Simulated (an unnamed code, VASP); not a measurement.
Al2SbP in VASP and in the unnamed code

Contents of INCAR:

```
PREC = Accurate ; ENCUT = 520
EDIFF = 1E-6 ; ISMEAR = 0
SIGMA = 0.01 ; LREAL = False
LASPH = True ; NELM = 80
ALGO = Normal ; ISIF = 2
LWAVE = False ; LCHARG = False
GGA = PE ; NBANDS = 16
```

Contents of KPOINTS:

```
Automatic mesh
0
Gamma
  6 6 4
```

The input POSCAR:

```
Al2SbP
1.0
    4.1137897790      0.0000000000      0.0000000000
    0.0000000000      4.1137897790      0.0000000000
    0.0000000000      0.0000000000      5.8326218019
P Al Sb
1 2 1
Direct
    0.0000000000      0.0000000000      0.0000000000
    0.0000000000      0.5000000000      0.7775894587
    0.5000000000      0.0000000000      0.2224105413
    0.5000000000      0.5000000000      0.5000000000
```

Input for the unnamed code:

```yaml
crystal:
  lattice:
    - [4.113789779, 0.0, 0.0]
    - [0.0, 4.113789779, 0.0]
    - [0.0, 0.0, 5.8326218019]
  atoms:
    - { symbol: P, position: [0.0, 0.0, 0.0] }
    - { symbol: Al, position: [0.0, 0.5, 0.7775894587] }
    - { symbol: Sb, position: [0.5, 0.5, 0.5] }
    - { symbol: Al, position: [0.5, 0.0, 0.2224105413] }
kpoints:
  mp_grid: { grid: [6, 6, 4] }
  band_path:
    path:
      - [0.0, 0.0, 0.0]
      - [0.0, 0.5, 0.0]
      - [0.5, 0.5, 0.0]
      - [0.0, 0.0, 0.5]
      - [0.0, 0.5, 0.5]
      - [0.5, 0.5, 0.5]
    npoints: 1
hamiltonian:
  xc: pbe
scf:
  occupations: { method: fixed }
  n_extra_bands: 5
output:
  forces: true
  stress: true
  eigenvalues: true
```

Alike in both runs: task single point; functional PBE; k mesh 6 × 6 × 4; no spin polarisation.

```csv
,VASP,unnamed code
version,VASP 6.6.1,unnamed code
potentials or method,"VASP PAW PBE potentials, release 64 (P, Al, Sb)","plane waves, PAW"
plane-wave cutoff (eV),520,420
occupations,"gaussian, width 0.01 eV",fixed
valence electrons in the cell,16,26
```

|  | VASP | unnamed code | unnamed code less VASP |
| --- | --- | --- | --- |
| gap on the k mesh at the Fermi level (eV) | 0.64 | 0.66 | +0.011 |
| pressure (GPa) | 1.4 | 1.3 | -0.13 |
| rms of the force components (eV/Å) | 0.042 | 0.025 | -0.0163 |

VASP's potentials hold 16 valence electrons a cell and the unnamed code's 26, so a difference there can come from the potentials and not from the codes.

Neither program's run includes spin-orbit coupling.

Time and hardware:

|  | VASP | unnamed code |
| --- | --- | --- |
| wall time | not given | 3 s |
| run on | 1 core | 2 threads |
| processor | Intel Xeon Platinum 8259CL (Skylake/Cascade Lake) | Arm Neoverse V2 |
| launch command | `mpirun -np 1 vasp_std > vasp.out` | `dft run input.yaml --threads 2 --pin off --max-ram 2764MiB --backend cpu --events-out ev --progress --plain --runs-dir out` |

Each run was timed once on a host shared with other jobs, which can slow it. A time includes anything else that the run computed. The unnamed code was a development build. These times show the scale of the cost.
